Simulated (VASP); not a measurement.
# Bi3S5 (P-62m) in VASP: a series of runs

Runs on Bi3S5. Level: PBE. Tasks: relaxation of cell and atoms, single point.

Everything below comes from runs of VASP 6.6.1. Logs are shortened: lines on timing, memory, paths and dates and some standing lists are left out, and cuts for length are marked.

### Step 1. The cell of the first run

The structure is hexagonal, space group P-62m (No. 189). Conventional cell: a = 7.692 Å, b = 7.692 Å, c = 4.274 Å, α = 90.00°, β = 90.00°, γ = 120.00°. Bi (site symmetry m2m) has 10 S at 3.21 to 3.85 Å and 6 Bi at 4.27 to 4.31 Å within 4.4 Å. S (site symmetry m2m) has 4 S at 3.04 to 3.06 Å and 6 Bi at 3.21 to 3.85 Å within 4.0 Å. S (site symmetry -6) has 3 S at 3.04 Å and 6 Bi at 3.28 Å within 4.0 Å.

The cell was generated, and may not be a known phase.

### Step 2. Relaxation of cell and atoms, PBE

INCAR

```
  PREC = Accurate
  ENCUT = 600
  EDIFF = 1E-6
  ISMEAR = 0
  SIGMA = 0.1
  LREAL = F
  LASPH = T
  NELM = 60
  ALGO = Normal
  ISIF = 3
  LWAVE = F
  LCHARG = F
  GGA = PE
  IBRION = 2
  NSW = 90
  EDIFFG = -0.04
```

KPOINTS

```
Automatic mesh
0
Gamma
  3 3 4
```

POSCAR

```
Bi3S5
1.0
    7.6916768700      0.0000000000      0.0000000000
   -3.8458384400      6.6611875700      0.0000000000
    0.0000000000      0.0000000000      4.2739203000
Bi S
3 5
Direct
    0.6453004900      0.0000000000      0.5000000000
    0.0000000000      0.6453004900      0.5000000000
    0.3546995100      0.3546995100      0.5000000000
    0.2293146400      0.0000000000      0.0000000000
    0.0000000000      0.2293146400      0.0000000000
    0.7706853600      0.7706853600      0.0000000000
    0.3333333300      0.6666666700      0.0000000000
    0.6666666700      0.3333333300      0.0000000000
```

Potentials or basis: VASP PAW PBE potentials, release 64 (Bi_d, S).

On the command line:

```bash
$ cat potpaw_PBE.64/Bi_d/POTCAR potpaw_PBE.64/S/POTCAR > POTCAR
$ mpirun -np 1 vasp_std > vasp.out
```

OUTCAR:

```text
PREC = Accurate
   ENCUT = 600
   EDIFF = 1E-6
   ISMEAR = 0
   LREAL = F
   LASPH = T
   NELM = 60
   ISIF = 3
   GGA = PE
   IBRION = 2
   NSW = 90
   EDIFFG = -0.04

 ion  position               nearest neighbor table
   1  0.645  0.000  0.500-   5 3.21   5 3.21   6 3.21   6 3.21   8 3.28   8 3.28   7 3.28   7 3.28

   2  0.000  0.645  0.500-   4 3.21   4 3.21   6 3.21   6 3.21   7 3.28   7 3.28   8 3.28   8 3.28

   3  0.355  0.355  0.500-   5 3.21   5 3.21   4 3.21   4 3.21   8 3.28   8 3.28   7 3.28   7 3.28

   4  0.229  0.000  0.000-   2 3.21   2 3.21   3 3.21   3 3.21
   5  0.000  0.229  0.000-   1 3.21   1 3.21   3 3.21   3 3.21
   6  0.771  0.771  0.000-   2 3.21   2 3.21   1 3.21   1 3.21
   7  0.333  0.667  0.000-   2 3.28   2 3.28   1 3.28   1 3.28   3 3.28   3 3.28
   8  0.667  0.333  0.000-   1 3.28   1 3.28   2 3.28   2 3.28   3 3.28   3 3.28

  LATTYP: Found a hexagonal cell.
 ALAT       =     7.6916768700
 C/A-ratio  =     0.5556552066

  Lattice vectors:

 A1 = (   7.6916768700,   0.0000000000,   0.0000000000)
 A2 = (  -3.8458384400,   6.6611875700,   0.0000000000)
 A3 = (   0.0000000000,   0.0000000000,   4.2739203000)

Analysis of symmetry for initial positions (statically):
=====================================================================
 Subroutine PRICEL returns:
 Original cell was already a primitive cell.

 Routine SETGRP: Setting up the symmetry group for a
 hexagonal supercell.

 Subroutine GETGRP returns: Found 12 space group operations
 (whereof 12 operations were pure point group operations)
 out of a pool of 24 trial point group operations.

The static configuration has the point symmetry D_3h.

Analysis of symmetry for dynamics (positions and initial velocities):
=====================================================================
 Subroutine PRICEL returns:
 Original cell was already a primitive cell.

 Routine SETGRP: Setting up the symmetry group for a
 hexagonal supercell.

 Subroutine GETGRP returns: Found 12 space group operations
 (whereof 12 operations were pure point group operations)
 out of a pool of 24 trial point group operations.

The dynamic configuration has the point symmetry D_3h.

 Subroutine INISYM returns: Found 12 space group operations
 (whereof 12 operations are pure point group operations),
 and found     1 'primitive' translations

----------------------------------------------------------------------------------------

                                     Primitive cell

  volume of cell :     218.9773

  direct lattice vectors                    reciprocal lattice vectors
     7.691676870  0.000000000  0.000000000     0.130010662  0.075061691  0.000000000
    -3.845838440  6.661187570  0.000000000     0.000000000  0.150123381  0.000000000
     0.000000000  0.000000000  4.273920300     0.000000000  0.000000000  0.233977222

  length of vectors
     7.691676870  7.691676875  4.273920300     0.150123381  0.150123381  0.233977222

  position of ions in fractional coordinates (direct lattice)
     0.645300490  0.000000000  0.500000000
     0.000000000  0.645300490  0.500000000
     0.354699510  0.354699510  0.500000000
     0.229314640  0.000000000  0.000000000
     0.000000000  0.229314640  0.000000000
     0.770685360  0.770685360  0.000000000
     0.333333330  0.666666670  0.000000000
     0.666666670  0.333333330  0.000000000

  ion indices of the primitive-cell ions
   primitive index   ion index
                 1           1
                 2           2
                 3           3
                 4           4
                 5           5
                 6           6
                 7           7
                 8           8

----------------------------------------------------------------------------------------

 KPOINTS: Automatic mesh

Automatic generation of k-mesh.
 Grid dimensions read from file:
 generate k-points for:    3    3    4

 Generating k-lattice:

  Cartesian coordinates                     Fractional coordinates (reciprocal lattice)
[... 45 lines left out ...]
   EFERMI =   0.00;   METHOD = LEGACY
   ISMEAR =     0;   SIGMA  =   0.10  broadening in eV -4-tet -1-fermi 0-gaus
   EFERMI_NEDOS =   21; number of points for ismear=-14 and -15
   IALGO  =     38    algorithm
   IMIX   =      4    mixing-type and parameters
     AMIX     =   0.40;   BMIX     =  1.00
     AMIX_MAG =   1.60;   BMIX_MAG =  1.00
  volume/ion in A,a.u.               =      27.37       184.72
  Fermi-wavevector in a.u.,A,eV,Ry     =   1.145413  2.164517 17.850457  1.311972
  Thomas-Fermi vector in A             =   2.282102
   LORBIT       =      0    0 simple, 1 ext, 2 COOP (PROOUT), +10 PAW based schemes
   GGA     = PE    functional components
   LHFCALC =     F    Hartree Fock is set to
   AEXX    =    0.0000 exact exchange contribution
   IVDW    =     0    specifies the selected vdW correction
   LEPSILON=     F    determine dielectric tensor
   LRPA    =     F    only Hartree local field effects (RPA)
 conjugate gradient relaxation of ions
 non-spin polarized calculation
 Gauss-broadening in eV      SIGMA  =   0.10
  energy-cutoff  :      600.00
  volume of cell :      218.98
 maximum number of plane-waves:      7367
 NGX is ok and might be reduce to    64

--------------------------------------- Ionic step        1  -------------------------------------------

 number of electron      75.0000006 magnetization

 Free energy of the ion-electron system (eV)
  ---------------------------------------------------
  ext. energy  EPLUGINS =         0.00000000
  ---------------------------------------------------
  free energy    TOTEN  =       -28.46282179 eV

  energy without entropy =      -28.39772031  energy(sigma->0) =      -28.43027105

 E-fermi :   5.1627     XC(G=0):  -9.4794

 val. band max:        5.1456452327   @ k =   0.3333   0.0000   0.5000
 cond. band min:       5.1732651757   @ k =   0.3333   0.3333   0.2500
 fundamental gap:      0.0276199430
 Fermi energy:         5.1626586104

 k-point     1 :       0.0000    0.0000    0.0000
  band No.  band energies     occupation
      1     -18.5892      2.00000
      2     -18.5847      2.00000
      3     -18.5847      2.00000
      4     -18.5653      2.00000
      5     -18.5650      2.00000
      6     -18.5650      2.00000
[... 540 lines left out ...]
  FREE ENERGIE OF THE ION-ELECTRON SYSTEM (eV)
  ---------------------------------------------------
  free  energy   TOTEN  =       -30.2952449584 eV

  energy  without entropy=      -30.2531321934  energy(sigma->0) =      -30.27418858

[... ionic steps 4 to 10 ...]

--------------------------------------- Ionic step       11  -------------------------------------------

 number of electron      75.0000001 magnetization

------------------------ aborting loop because EDIFF is reached ----------------------------------------

  FORCE on cell =-STRESS in cart. coord.  units (eV):
  Direction    XX          YY          ZZ          XY          YZ          ZX
  --------------------------------------------------------------------------------------
  -------------------------------------------------------------------------------------
  Total        1.3885041      1.3885041     -1.8038871     -0.0000000     -0.0000000      0.0000000
  in kB       12.1041528     12.1041528    -15.7252143     -0.0000000     -0.0000000      0.0000000
  external PRESSURE =       2.8276971 kB  Pullay stress =       0.0000000 kB
[... 69 lines left out ...]
  energy  without entropy=      -30.7278795123  energy(sigma->0) =      -30.74636976

--------------------------------------- Ionic step       13  -------------------------------------------

 number of electron      74.9999996 magnetization

 Free energy of the ion-electron system (eV)
  ---------------------------------------------------
  ext. energy  EPLUGINS =         0.00000000
  ---------------------------------------------------
  free energy    TOTEN  =       -30.77515744 eV

  energy without entropy =      -30.74266562  energy(sigma->0) =      -30.75891153

 E-fermi :   6.6248     XC(G=0): -10.1934

 val. band max:        6.5690434055   @ k =   0.3333   0.0000   0.2500
 cond. band min:       6.6725227024   @ k =   0.3333   0.0000   0.0000
 fundamental gap:      0.1034792969
 Fermi energy:         6.6248038273

 k-point     1 :       0.0000    0.0000    0.0000
  band No.  band energies     occupation
      1     -16.8574      2.00000
      2     -16.8522      2.00000
      3     -16.8522      2.00000
      4     -16.8124      2.00000
      5     -16.8124      2.00000
      6     -16.8036      2.00000
[... 456 lines left out ...]
  FREE ENERGIE OF THE ION-ELECTRON SYSTEM (eV)
  ---------------------------------------------------
  free  energy   TOTEN  =       -30.7751574425 eV

  energy  without entropy=      -30.7426656238  energy(sigma->0) =      -30.75891153

 reached required accuracy - stopping structural energy minimisation
```

It took 37 min on 1 thread of Intel Xeon 8259CL, shared host; peak memory 0.47 GiB.

Results:

* Free energy: -30.7752 eV
* Relaxed volume: 23.19 Å³/atom
* Relaxed cell: a = 7.722 Å, b = 7.722 Å, c = 3.593 Å, α = 90.00°, β = 90.00°, γ = 120.00°
* Space group after relaxing (to 0.1 Å): P-62m (No. 189)
* Energy gained by relaxing: 289.0 meV/atom
* Ionic steps: 13
* Pressure after relaxing: 0.1 GPa
* Largest force after relaxing: 0.028 eV/Å
* Band gap on the k mesh: zero (an odd number of electrons rules out a gap without spin polarisation)

Forces on the atoms (eV/Å):
```
Bi  -0.028  0.000  0.000
Bi   0.014 -0.024  0.000
Bi   0.014  0.024  0.000
S   -0.001  0.000  0.000
S    0.000 -0.001  0.000
S    0.000  0.001  0.000
S    0.000  0.000  0.000
S    0.000  0.000  0.000
```

Step by step:
| step | energy change (eV) | largest force (eV/Å) | pressure (GPa) | volume (Å³) |
| --- | --- | --- | --- | --- |
| 1 | 0.0000 | 0.4808 | -8.13 | 218.98 |
| 2 | -1.8258 | 0.2698 | 1.56 | 177.42 |
| 3 | -1.8324 | 0.2898 | 2.29 | 175.74 |
| 4 | -2.1129 | 0.2736 | 1.61 | 177.50 |
| 5 | -2.1137 | 0.2756 | 1.60 | 177.60 |
| 6 | -2.1535 | 0.3452 | -0.68 | 183.55 |
| 7 | -2.1536 | 0.3439 | -0.62 | 183.38 |
| 8 | -2.1849 | 0.2984 | -0.52 | 183.44 |
| 9 | -2.2523 | 0.1590 | -0.13 | 183.63 |
| 10 | -2.2467 | 0.1944 | 0.92 | 184.00 |
| 11 | -2.2756 | 0.0882 | 0.28 | 183.79 |
| 12 | -2.3020 | 0.0498 | 0.20 | 184.62 |
| 13 | -2.3123 | 0.0275 | 0.11 | 185.51 |

Final structure:
```
Bi S
1.0
     7.72156    0.00000    0.00000
    -3.86078    6.68707    0.00000
     0.00000    0.00000    3.59266
Bi S
3 5
Cartesian
  5.2313 0.0000 1.7963
  -2.6157 4.5305 1.7963
  1.2451 2.1566 1.7963
  1.9442 0.0000 0.0000
  -0.9721 1.6837 0.0000
  2.8887 5.0033 0.0000
  0.0000 4.4580 0.0000
  3.8608 2.2290 0.0000
```

Levels at points of the mesh, in eV from the Fermi level:
```csv
k point,band 35,band 36,band 37,band 38,band 39,band 40,band 41,band 42
"(0.00, 0.00, 0.00)",-0.85,-0.85,-0.72,-0.36,1.81,2.32,2.32,2.40
"(0.00, 0.00, 0.50)",-0.74,-0.71,-0.71,0.21,0.21,0.74,0.74,1.60
```

Caveat: the k points lie up to 0.44 Å⁻¹ apart in the final cell, too coarse for converged energies and pressures of a metal; the volume moved by over 15 % at a fixed basis, so the end points are rough; spin-orbit coupling is left out, which moves the levels of the heavy elements; an odd number of electrons without spin polarisation forces a metal; a magnetic or distorted state may lie lower.

### Step 3. Relaxation of cell and atoms, PBE

This run uses another cell than the first one, of 23.19 Å³/atom.

INCAR

```
SYSTEM = Bi3S5
PREC = Accurate ; ENCUT = 600
EDIFF = 1E-6 ; ISMEAR = 0
SIGMA = 0.1 ; LREAL = .FALSE.
LASPH = .TRUE. ; NELM = 80
ALGO = Normal ; ISIF = 3
LWAVE = .FALSE. ; LCHARG = .FALSE.
GGA = PE ; IBRION = 2
NSW = 90 ; EDIFFG = -0.04
```

KPOINTS

```
regular mesh
0
G
  3 3 6
  0 0 0
```

POSCAR

```
Bi3S5
1.0
    7.7213463699      0.0000000000      0.0000000000
   -3.8606731849      6.6868821077      0.0000000000
    0.0000000000      0.0000000000      3.5930970639
Bi S
3 5
Direct
    0.6764462037      0.0000000000      0.5000000000
    0.0000000000      0.6764462037      0.5000000000
    0.3235537963      0.3235537963      0.5000000000
    0.2515442323      0.0000000000      0.0000000000
    0.0000000000      0.2515442323      0.0000000000
    0.7484557677      0.7484557677      0.0000000000
    0.3333333333      0.6666666667      0.0000000000
    0.6666666667      0.3333333333      0.0000000000
```

Potentials or basis: VASP PAW PBE potentials, release 64 (Bi_d, S).

On the command line:

```bash
$ cat potpaw_PBE.64/Bi_d/POTCAR potpaw_PBE.64/S/POTCAR > POTCAR
$ mpirun -np 1 vasp_std > vasp.out
```

Wall time 11 min (1 thread of Intel Xeon 8259CL, shared host); peak memory 0.41 GiB.

It converged, with:

```
Free energy                           : -30.8518 eV
Relaxed volume                        : 23.16 Å³/atom
Relaxed cell                          : a = 7.739 Å, b = 7.739 Å, c = 3.572 Å, α = 90.00°, β = 90.00°, γ = 120.00°
Space group after relaxing (to 0.1 Å) : P-62m (No. 189)
Energy gained by relaxing             : 0.5 meV/atom
Ionic steps                           : 5
Pressure after relaxing               : 0.0 GPa
Largest force after relaxing          : 0.040 eV/Å
Band gap on the k mesh                : zero (an odd number of electrons rules out a gap without spin polarisation)
```

Forces on the atoms (eV/Å):
```
Bi  -0.040  0.000  0.000
Bi   0.020 -0.034  0.000
Bi   0.020  0.034  0.000
S   -0.004  0.000  0.000
S    0.002 -0.004  0.000
S    0.002  0.004  0.000
S    0.000  0.000  0.000
S    0.000  0.000  0.000
```

Stress tensor (GPa, compression positive):
```
-0.07  0.00  0.00
 0.00 -0.07  0.00
 0.00  0.00  0.04
```

The path:
| step | energy change (eV) | largest force (eV/Å) | pressure (GPa) | volume (Å³) |
| --- | --- | --- | --- | --- |
| 1 | 0.0000 | 0.0749 | -0.05 | 185.52 |
| 2 | -0.0034 | 0.0594 | -0.01 | 185.31 |
| 3 | -0.0036 | 0.0541 | 0.01 | 185.24 |
| 4 | -0.0036 | 0.0550 | 0.01 | 185.24 |
| 5 | -0.0041 | 0.0395 | -0.04 | 185.25 |

Final structure:
```yaml
crystal:
  lattice:
    - [7.73914, 0.00000, 0.00000]
    - [-3.86957, 6.70229, 0.00000]
    - [0.00000, 0.00000, 3.57152]
  atoms:
    - { symbol: Bi, position: [0.67542, 0.00000, 0.50000] }
    - { symbol: Bi, position: [0.00000, 0.67542, 0.50000] }
    - { symbol: Bi, position: [0.32458, 0.32458, 0.50000] }
    - { symbol: S, position: [0.25158, 0.00000, 0.00000] }
    - { symbol: S, position: [0.00000, 0.25158, 0.00000] }
    - { symbol: S, position: [0.74843, 0.74843, 0.00000] }
    - { symbol: S, position: [0.33333, 0.66667, 0.00000] }
    - { symbol: S, position: [0.66667, 0.33333, 0.00000] }
```

Levels at points of the mesh, in eV from the Fermi level:
| k point | band 35 | band 36 | band 37 | band 38 | band 39 | band 40 | band 41 | band 42 |
| --- | --- | --- | --- | --- | --- | --- | --- | --- |
| (0.00, 0.00, 0.00) | -0.85 | -0.85 | -0.69 | -0.32 | 1.88 | 2.41 | 2.41 | 2.47 |
| (0.00, 0.00, 0.50) | -0.82 | -0.71 | -0.71 | 0.21 | 0.21 | 0.74 | 0.74 | 1.54 |

Caveat: spin-orbit coupling is left out, which moves the levels of the heavy elements; an odd number of electrons without spin polarisation forces a metal; a magnetic or distorted state may lie lower.

### Step 4. Single point, PBE

This run uses another cell than the first one, of 23.09 Å³/atom.

INCAR

```
PREC = Accurate
ENCUT = 520
EDIFF = 1E-6
ISMEAR = 0
SIGMA = 0.1
LREAL = False
LASPH = True
NELM = 80
ALGO = Normal
ISIF = 2
LWAVE = False
LCHARG = True
GGA = PE
LELF = True
LVHAR = True
NBANDS = 48
```

KPOINTS

```
Automatic mesh
0
Gamma
  6 6 10
```

POSCAR

```
Bi3S5
1.0
    7.7283681226      0.0000000000      0.0000000000
   -3.8641840613      6.6929631240      0.0000000000
    0.0000000000      0.0000000000      3.5710964221
Bi S
3 5
Direct
    0.6746271961      0.0000000000      0.5000000000
    0.0000000000      0.6746271961      0.5000000000
    0.3253728039      0.3253728039      0.5000000000
    0.2508654128      0.0000000000      0.0000000000
    0.0000000000      0.2508654128      0.0000000000
    0.7491345872      0.7491345872      0.0000000000
    0.3333333333      0.6666666667      0.0000000000
    0.6666666667      0.3333333333      0.0000000000
```

On the command line:

```bash
$ cat potpaw_PBE.64/Bi_d/POTCAR potpaw_PBE.64/S/POTCAR > POTCAR
$ mpirun -np 1 vasp_std > vasp.out
```

Run time: 11 min. Hardware: 1 thread of Intel Xeon 8259CL, shared host; peak memory 0.48 GiB.

It converged, with:

- Free energy: -30.8900 eV
- Pressure: -0.1 GPa
- Largest force: 0.003 eV/Å
- Band gap on the k mesh: zero (an odd number of electrons rules out a gap without spin polarisation)

Forces on the atoms (eV/Å):
```
Bi   0.003  0.000  0.000
Bi  -0.002  0.003  0.000
Bi  -0.002 -0.003  0.000
S   -0.001  0.000  0.000
S    0.000 -0.001  0.000
S    0.000  0.001  0.000
S    0.000  0.000  0.000
S    0.000  0.000  0.000
```

Levels at points of the mesh, in eV from the Fermi level:
| k point | band 34 | band 35 | band 36 | band 37 | band 38 | band 39 | band 40 | band 41 | band 42 | band 43 |
| --- | --- | --- | --- | --- | --- | --- | --- | --- | --- | --- |
| (0.00, 0.00, 0.00) | -1.25 | -0.86 | -0.86 | -0.76 | -0.39 | 1.85 | 2.38 | 2.38 | 2.44 | 2.44 |
| (0.50, 0.00, 0.00) | -0.78 | -0.46 | -0.37 | 0.05 | 0.05 | 0.82 | 1.41 | 2.24 | 2.92 | 3.00 |
| (0.00, 0.00, 0.50) | -1.71 | -0.85 | -0.77 | -0.77 | 0.17 | 0.17 | 0.72 | 0.72 | 1.52 | 1.52 |
| (0.50, 0.00, 0.50) | -1.73 | -1.60 | -1.02 | -0.33 | -0.23 | 0.01 | 0.27 | 1.61 | 1.63 | 2.22 |

Caveat: spin-orbit coupling is left out, which moves the levels of the heavy elements; an odd number of electrons without spin polarisation forces a metal; a magnetic or distorted state may lie lower.

### Step 5. Overview

```csv
task,cell,k mesh,cutoff (eV),gap on the mesh (eV),pressure (GPa),relaxed volume (Å³/atom),largest force (eV/Å)
relaxation of cell and atoms,"relaxed from a = 7.692, b = 7.692, c = 4.274 Å, angles 90.0, 90.0, 120.0°, 8 atoms, atomic positions A",3 × 3 × 4,600,none,0.1,23.19,0.03
relaxation of cell and atoms,"relaxed from a = 7.721, b = 7.721, c = 3.593 Å, angles 90.0, 90.0, 120.0°, 8 atoms, atomic positions B",3 × 3 × 6,600,none,0.0,23.16,0.04
single point,"a = 7.728, b = 7.728, c = 3.571 Å, angles 90.0, 90.0, 120.0°, 8 atoms, atomic positions C",6 × 6 × 10,520,none,-0.1,-,-
```

Alike in all rows: level PBE; potentials or basis VASP PAW PBE potentials, release 64 (Bi_d, S); no spin polarisation; smearing gaussian 0.1 eV.

Caveats: some runs use coarse meshes; spin-orbit coupling is left out, which moves the levels of the heavy elements; an odd number of electrons without spin polarisation forces a metal; a magnetic or distorted state may lie lower; the volume moved by over 15 % at a fixed basis, so the end points are rough (at least some runs).

Absolute energies hang on the potentials; compare differences alone.

The gap in the log of VASP goes by the Fermi energy; the results here count the filled bands.